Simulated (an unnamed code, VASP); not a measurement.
# MgSe: VASP beside the unnamed code

```xyz
4
Lattice="4.6016 0.0000 0.0000 0.0000 4.6016 0.0000 0.0000 0.0000 5.0091" Properties=species:S:1:pos:R:3 pbc="T T T"
Mg    0.0000    0.0000    0.0000
Mg    2.3008    2.3008    0.0000
Se    2.3008    0.0000    3.7430
Se    0.0000    2.3008    1.2661
```

Change from the starting cell: ordered vacancies on the cation sites of antifluorite (P4/nmm, No. 129).

Alike in both runs: functional PBE; k mesh 6 × 6 × 4; occupations gaussian, width 0.02 eV; no spin polarisation.

The unnamed code relaxed the structure, and its values are those at the end. VASP's run is a single point on that final structure, the one shown.

|  | VASP | unnamed code |
| --- | --- | --- |
| version | VASP 6.6.1 | unnamed code |
| potentials or method | VASP PAW PBE potentials, release 64 (Mg, Se) | scalar-relativistic, plane waves, PAW |
| plane-wave cutoff (eV) | 600 | 420 |
| valence electrons in the cell | 16 | 52 |

The unnamed code gave:

- gap on the k mesh at the Fermi level (eV): 2.24
- least direct gap on the mesh (eV): 2.24
- pressure (GPa): 0.0

Question: Estimate VASP's values.

Answer: gap on the k mesh at the Fermi level (eV): 2.23; least direct gap on the mesh (eV): 2.23; pressure (GPa): -0.1.

VASP's potentials hold 16 valence electrons a cell and the unnamed code's 52, so a difference there can come from the potentials and not from the codes.

Cost of the runs:

|  | VASP | unnamed code |
| --- | --- | --- |
| wall time | not given | 86 s |
| run on | 1 core | 1 thread |
| processor | Intel Xeon 8259CL | Intel Xeon at 2.7 GHz |
| launch command | `mpirun -np 1 vasp_std > vasp.out` | `dft run input.yaml --threads 1 --pin off --max-ram 2560MiB --backend cpu --events-out ev --progress --plain --runs-dir out` |

Each run was timed once on a host shared with other jobs, which can slow it. The unnamed code's time covers its whole relaxation, of 10 steps. The unnamed code was a development build.
